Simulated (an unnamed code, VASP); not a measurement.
# In3Cu: VASP beside the unnamed code

File INCAR:

```
PREC = Accurate ; ENCUT = 600
EDIFF = 1E-7 ; ISMEAR = 0
SIGMA = 0.1 ; LREAL = False
LASPH = True ; NELM = 100
ALGO = Fast ; ISIF = 3
LWAVE = False ; LCHARG = False
GGA = PE ; IBRION = 2
NSW = 100 ; EDIFFG = -0.01
```

File KPOINTS:

```
regular mesh
0
Gamma
  12 12 12
```

Contents of POSCAR:

```
In3Cu
1.0
   -2.9281083343      2.9281083343      2.9281083343
    2.9281083343     -2.9281083343      2.9281083343
    2.9281083343      2.9281083343     -2.9281083343
In Cu
3 1
Direct
    0.0000000000      0.5000000000      0.5000000000
    0.5000000000      0.0000000000      0.5000000000
    0.5000000000      0.5000000000      0.0000000000
    0.0000000000      0.0000000000      0.0000000000
```

Input for the unnamed code:

```yaml
crystal:
  lattice:
    - [-2.9281083343, 2.9281083343, 2.9281083343]
    - [2.9281083343, -2.9281083343, 2.9281083343]
    - [2.9281083343, 2.9281083343, -2.9281083343]
  atoms:
    - { symbol: In, position: [0.0, 0.5, 0.5] }
    - { symbol: In, position: [0.5, 0.0, 0.5] }
    - { symbol: In, position: [0.5, 0.5, 0.0] }
    - { symbol: Cu, position: [0.0, 0.0, 0.0] }
basis:
  ecutwfc: 420
kpoints:
  mp_grid: { grid: [12, 12, 12] }
hamiltonian:
  xc: pbe
scf:
  occupations: { method: gaussian, width: 0.1 }
output:
  forces: true
  stress: true
  eigenvalues: true
  write_density: true
  write_potential: true
  elf: true
  volumetric_format: npy
relax:
  adjacent_minimum: "off"
  f_tol: 0.01
  max_steps: 80
  cell: { stress_tol: 0.05 }
```

Alike in both runs: task relaxation of cell and atoms; functional PBE; k mesh 12 × 12 × 12; occupations gaussian, width 0.1 eV; no spin polarisation.

```csv
,VASP,unnamed code
version,VASP 6.6.1,unnamed code
potentials or method,"VASP PAW PBE potentials, release 64 (In_d, Cu)","scalar-relativistic, plane waves, PAW"
plane-wave cutoff (eV),600,420
valence electrons in the cell,50,58
```

The unnamed code gave:

* gap on the k mesh at the Fermi level, each at its own relaxed structure (eV): none
* relaxed volume (Å³/atom): 25.33
* relaxed length of the cell vector where the two differ most in proportion (Å): 5.087

**Question.** Which values does VASP return?

**Answer.** gap on the k mesh at the Fermi level, each at its own relaxed structure (eV): none; relaxed volume (Å³/atom): 25.34; relaxed length of the cell vector where the two differ most in proportion (Å): 5.087.

A gap of «none» marks a metal or a gap that the smearing closes. VASP's potentials hold 50 valence electrons a cell and the unnamed code's 58, so a difference there can come from the potentials and not from the codes.

Run times:

|  | VASP | unnamed code |
| --- | --- | --- |
| wall time | not given | 64 s |
| run on | 1 core | 1 thread |
| processor | Intel Xeon 8259CL | Arm Neoverse V1 |
| launch command | `mpirun -np 1 vasp_std > vasp.out` | `dft run input.yaml --threads 1 --pin off --max-ram 2560MiB --backend cpu --events-out ev --progress --plain --runs-dir out` |

Each time is that of a single run on a shared host, so it is rough. The unnamed code's time covers its whole relaxation, of 4 steps. The unnamed code was a development build. These times show the scale of the cost.
